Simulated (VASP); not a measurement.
# LaFeSi (P4/nmm) in VASP: relaxation of shape and atoms at fixed volume with LDA

Aim: the relaxation of shape and atoms at fixed volume of LaFeSi with LDA.

Everything below comes from runs of VASP 6.6.1. Logs are shortened: lines on timing, memory, paths and dates and some standing lists are left out, and cuts for length are marked.

## 1. The cell of the first run

The structure is tetragonal, space group P4/nmm (No. 129). Conventional cell: a = 3.971 Å, b = 3.971 Å, c = 6.799 Å, α = 90.00°, β = 90.00°, γ = 90.00°. Within 4.0 Å of La (site symmetry 4mm) lie 4 Fe at 2.93 Å and 6 Si at 3.01 to 3.56 Å and 8 La at 3.74 to 3.97 Å. Fe (site symmetry -4m2) has 4 Si at 2.26 Å and 4 Fe at 2.81 Å and 4 La at 2.93 Å within 3.0 Å. Within 3.1 Å of Si (site symmetry 4mm) lie 4 Fe at 2.26 Å and 4 La at 3.01 Å.

## 2. Relaxation of shape and atoms at fixed volume, LDA (17.87 Å³/atom)

Contents of INCAR:

```
SYSTEM = LaFeSi
PREC = Accurate
ENCUT = 600
EDIFF = 1E-6
ISMEAR = 0
SIGMA = 0.05
LREAL = .FALSE.
LASPH = .TRUE.
NELM = 60
ALGO = Fast
ISIF = 4
LWAVE = .FALSE.
LCHARG = .FALSE.
GGA = CA
IBRION = 2
NSW = 60
EDIFFG = -0.01
```

Contents of KPOINTS:

```
Automatic mesh
0
G
  10 10 6
  0 0 0
```

Contents of POSCAR:

```
LaFeSi
1.0
    3.9713833133      0.0000000000      0.0000000000
    0.0000000000      3.9713833133      0.0000000000
    0.0000000000      0.0000000000      6.7991990630
La Fe Si
2 2 2
Direct
    0.5000000000      0.0000000000      0.6821342292
    0.0000000000      0.5000000000      0.3178657708
    0.0000000000      0.0000000000      0.0000000000
    0.5000000000      0.5000000000      0.0000000000
    0.5000000000      0.0000000000      0.1589366571
    0.0000000000      0.5000000000      0.8410633429
```

Potentials or basis: VASP PAW LDA potentials, release 64 (La, Fe, Si).

The run is started by

```
> cat potpaw_LDA.64/La/POTCAR potpaw_LDA.64/Fe/POTCAR potpaw_LDA.64/Si/POTCAR > POTCAR
> mpirun -np 1 vasp_std > vasp.out
```

OUTCAR:

```text
SYSTEM = LaFeSi
   PREC = Accurate
   ENCUT = 600
   EDIFF = 1E-6
   ISMEAR = 0
   LREAL = .FALSE.
   LASPH = .TRUE.
   NELM = 60
   ISIF = 4
   GGA = CA
   IBRION = 2
   NSW = 60
   EDIFFG = -0.01

 ion  position               nearest neighbor table
   1  0.500  0.000  0.682-   3 2.93   4 2.93   4 2.93   3 2.93   6 3.01   6 3.01   6 3.01   6 3.01
                             5 3.24
   2  0.000  0.500  0.318-   3 2.93   4 2.93   3 2.93   4 2.93   5 3.01   5 3.01   5 3.01   5 3.01
                             6 3.24
   3  0.000  0.000  0.000-   5 2.26   6 2.26   6 2.26   5 2.26   4 2.81   4 2.81   4 2.81   4 2.81
                             1 2.93   2 2.93   2 2.93   1 2.93
   4  0.500  0.500  0.000-   5 2.26   6 2.26   5 2.26   6 2.26   3 2.81   3 2.81   3 2.81   3 2.81
                             2 2.93   1 2.93   2 2.93   1 2.93
   5  0.500  0.000  0.159-   3 2.26   4 2.26   4 2.26   3 2.26   2 3.01   2 3.01   2 3.01   2 3.01
                             1 3.24
   6  0.000  0.500  0.841-   3 2.26   4 2.26   3 2.26   4 2.26   1 3.01   1 3.01   1 3.01   1 3.01
                             2 3.24

  LATTYP: Found a simple tetragonal cell.
 ALAT       =     3.9713833133
 C/A-ratio  =     1.7120480514

  Lattice vectors:

 A1 = (   3.9713833133,   0.0000000000,   0.0000000000)
 A2 = (   0.0000000000,   3.9713833133,   0.0000000000)
 A3 = (   0.0000000000,   0.0000000000,   6.7991990630)

Analysis of symmetry for initial positions (statically):
=====================================================================
 Subroutine PRICEL returns:
 Original cell was already a primitive cell.

 Routine SETGRP: Setting up the symmetry group for a
 simple tetragonal supercell.

 Subroutine GETGRP returns: Found 16 space group operations
 (whereof  8 operations were pure point group operations)
 out of a pool of 16 trial point group operations.

The static configuration has the point symmetry D_2d.
 The point group associated with its full space group is D_4h.

Analysis of symmetry for dynamics (positions and initial velocities):
=====================================================================
 Subroutine PRICEL returns:
 Original cell was already a primitive cell.

 Routine SETGRP: Setting up the symmetry group for a
 simple tetragonal supercell.

 Subroutine GETGRP returns: Found 16 space group operations
 (whereof  8 operations were pure point group operations)
 out of a pool of 16 trial point group operations.

The dynamic configuration has the point symmetry D_2d.
 The point group associated with its full space group is D_4h.

 Subroutine INISYM returns: Found 16 space group operations
[... 117 lines left out ...]
   NUPDOWN=      -1.0000    fix difference up-down
   EMIN   =  10.00;   EMAX   =-10.00  energy-range for DOS
   EFERMI =   0.00;   METHOD = LEGACY
   ISMEAR =     0;   SIGMA  =   0.05  broadening in eV -4-tet -1-fermi 0-gaus
   EFERMI_NEDOS =   21; number of points for ismear=-14 and -15
   IALGO  =     68    algorithm
   IMIX   =      4    mixing-type and parameters
     AMIX     =   0.40;   BMIX     =  1.00
     AMIX_MAG =   1.60;   BMIX_MAG =  1.00
  volume/ion in A,a.u.               =      17.87       120.61
  Fermi-wavevector in a.u.,A,eV,Ry     =   1.234659  2.333167 20.740484  1.524383
  Thomas-Fermi vector in A             =   2.369340
   LORBIT       =      0    0 simple, 1 ext, 2 COOP (PROOUT), +10 PAW based schemes
   GGA     = CA    functional components
   LHFCALC =     F    Hartree Fock is set to
   AEXX    =    0.0000 exact exchange contribution
   IVDW    =     0    specifies the selected vdW correction
   LEPSILON=     F    determine dielectric tensor
   LRPA    =     F    only Hartree local field effects (RPA)
 conjugate gradient relaxation of ions
 non-spin polarized calculation
 RMM-DIIS sequential band-by-band and
 Gauss-broadening in eV      SIGMA  =   0.05
  energy-cutoff  :      600.00
  volume of cell :      107.24
 maximum number of plane-waves:      3608
 NGX is ok and might be reduce to    32

--------------------------------------- Ionic step        1  -------------------------------------------

 number of electron      46.0000012 magnetization

 Free energy of the ion-electron system (eV)
  ---------------------------------------------------
  ext. energy  EPLUGINS =         0.00000000
  ---------------------------------------------------
  free energy    TOTEN  =       -45.60791316 eV

  energy without entropy =      -45.60017406  energy(sigma->0) =      -45.60404361

------------------------ aborting loop EDIFF was not reached (unconverged)  ----------------------------

  FORCE on cell =-STRESS in cart. coord.  units (eV):
  Direction    XX          YY          ZZ          XY          YZ          ZX
  --------------------------------------------------------------------------------------
  -------------------------------------------------------------------------------------
  Total        3.5107306      3.5107306      3.0699874      0.0000000      0.0000000      0.0000000
  in kB       52.4525632     52.4525632     45.8675779      0.0000000      0.0000000      0.0000000
  external PRESSURE =      50.2575681 kB  Pullay stress =       0.0000000 kB
[... 147 lines left out ...]
--------------------------------------- Ionic step        5  -------------------------------------------

 number of electron      46.0000016 magnetization

 Free energy of the ion-electron system (eV)
  ---------------------------------------------------
  ext. energy  EPLUGINS =         0.00000000
  ---------------------------------------------------
  free energy    TOTEN  =       -45.61677165 eV

  energy without entropy =      -45.60988211  energy(sigma->0) =      -45.61332688

 E-fermi :   9.0709     XC(G=0): -11.4589

 val. band max:        9.0656943104   @ k =   0.4000   0.4000   0.3333
 cond. band min:       9.0762023733   @ k =   0.5000   0.1000   0.3333
 fundamental gap:      0.0105080629
 Fermi energy:         9.0708823926

 k-point     1 :       0.0000    0.0000    0.0000
  band No.  band energies     occupation
      1     -22.8029      2.00000
      2     -22.6354      2.00000
      3      -7.1530      2.00000
      4      -6.6350      2.00000
      5      -6.6350      2.00000
      6      -6.4332      2.00000
[... 709 lines left out ...]
     26      10.1977      0.00000
     27      10.6211      0.00000

 [... further k-points ...]

------------------------ aborting loop because EDIFF is reached ----------------------------------------

  FORCE on cell =-STRESS in cart. coord.  units (eV):
  Direction    XX          YY          ZZ          XY          YZ          ZX
  --------------------------------------------------------------------------------------
  -------------------------------------------------------------------------------------
  Total        2.0393051      2.0393051      2.0538442      0.0000000      0.0000000      0.0000000
  in kB       30.4685239     30.4685239     30.6857469      0.0000000      0.0000000      0.0000000
  external PRESSURE =      30.5409316 kB  Pullay stress =       0.0000000 kB
[... 21 lines left out ...]
  FREE ENERGIE OF THE ION-ELECTRON SYSTEM (eV)
  ---------------------------------------------------
  free  energy   TOTEN  =       -45.6167716514 eV

  energy  without entropy=      -45.6098821130  energy(sigma->0) =      -45.61332688

 reached required accuracy - stopping structural energy minimisation
```

CONTCAR:

```text
LaFeSi
   1.00000000000000
     3.9870771896487329    0.0000000000000000    0.0000000000000000
     0.0000000000000000    3.9870771896487329    0.0000000000000000
     0.0000000000000000    0.0000000000000000    6.7457785860958799
  La              Fe              Si
     2     2     2
Direct
     0.5000000000000000    0.0000000000000000    0.6788933912687759
     0.0000000000000000    0.5000000000000000    0.3211066087312240
     0.0000000000000000    0.0000000000000000    0.0000000000000000
     0.5000000000000000    0.5000000000000000    0.0000000000000000
     0.5000000000000000    0.0000000000000000    0.1614736714962339
     1.0000000000000000    0.5000000000000000    0.8385263285037662

  0.00000000E+00  0.00000000E+00  0.00000000E+00
  0.00000000E+00  0.00000000E+00  0.00000000E+00
  0.00000000E+00  0.00000000E+00  0.00000000E+00
  0.00000000E+00  0.00000000E+00  0.00000000E+00
  0.00000000E+00  0.00000000E+00  0.00000000E+00
  0.00000000E+00  0.00000000E+00  0.00000000E+00
```

Wall time 67 min (1 thread of Intel Xeon 8259CL, shared host); peak memory 0.48 GiB.

What came out:

* Free energy: -45.6168 eV
* Energy gained by relaxing: 1.5 meV/atom
* Ionic steps: 5
* Pressure after relaxing: 3.1 GPa
* Largest force after relaxing: 0.006 eV/Å
* Band gap on the k mesh: zero (bands 23 and 24 overlap by 0.79 eV)

Forces in eV/Å, atoms in the order of the input:
```
La   0.000  0.000  0.001
La   0.000  0.000 -0.001
Fe   0.000  0.000  0.000
Fe   0.000  0.000  0.000
Si   0.000  0.000  0.006
Si   0.000  0.000 -0.006
```

The path:
| step | energy change (eV) | largest force (eV/Å) | pressure (GPa) | volume (Å³) |
| --- | --- | --- | --- | --- |
| 1 | 0.0000 | 0.1977 | 5.03 | 107.24 |
| 2 | -0.0058 | 0.1013 | 3.79 | 107.24 |
| 3 | -0.0081 | 0.0711 | 2.92 | 107.24 |
| 4 | -0.0084 | 0.0323 | 3.16 | 107.24 |
| 5 | -0.0089 | 0.0060 | 3.05 | 107.24 |

Final structure:
```
La Fe Si
1.0
     3.98708    0.00000    0.00000
     0.00000    3.98708    0.00000
     0.00000    0.00000    6.74578
La Fe Si
2 2 2
Direct
  0.50000 0.00000 0.67889
  0.00000 0.50000 0.32111
  0.00000 0.00000 0.00000
  0.50000 0.50000 0.00000
  0.50000 0.00000 0.16147
  0.00000 0.50000 0.83853
```

Levels at points of the mesh, in eV from the Fermi level:
```
           k point  band 19  band 20  band 21  band 22  band 23  band 24  band 25  band 26  band 27
(0.00, 0.00, 0.00)    -0.42    -0.42    -0.18     0.19     0.19     0.56     0.57     0.62     1.95
(0.50, 0.00, 0.00)    -1.43    -1.43    -0.78    -0.78    -0.32    -0.32     1.11     1.11     2.03
(0.50, 0.50, 0.00)    -1.30    -1.30    -0.45    -0.45    -0.14    -0.14     0.76     0.76     1.28
(0.00, 0.00, 0.50)    -1.20    -0.27    -0.20    -0.20    -0.15     0.56     1.70     1.82     1.82
(0.50, 0.00, 0.50)    -1.16    -1.16    -0.53    -0.53     0.35     0.35     0.65     0.65     1.22
(0.50, 0.50, 0.50)    -0.81    -0.81    -0.79    -0.79    -0.45    -0.45     1.01     1.01     1.62
```

Caveat: spin-orbit coupling is left out, which moves the levels of the heavy elements; the run has no spin polarisation.
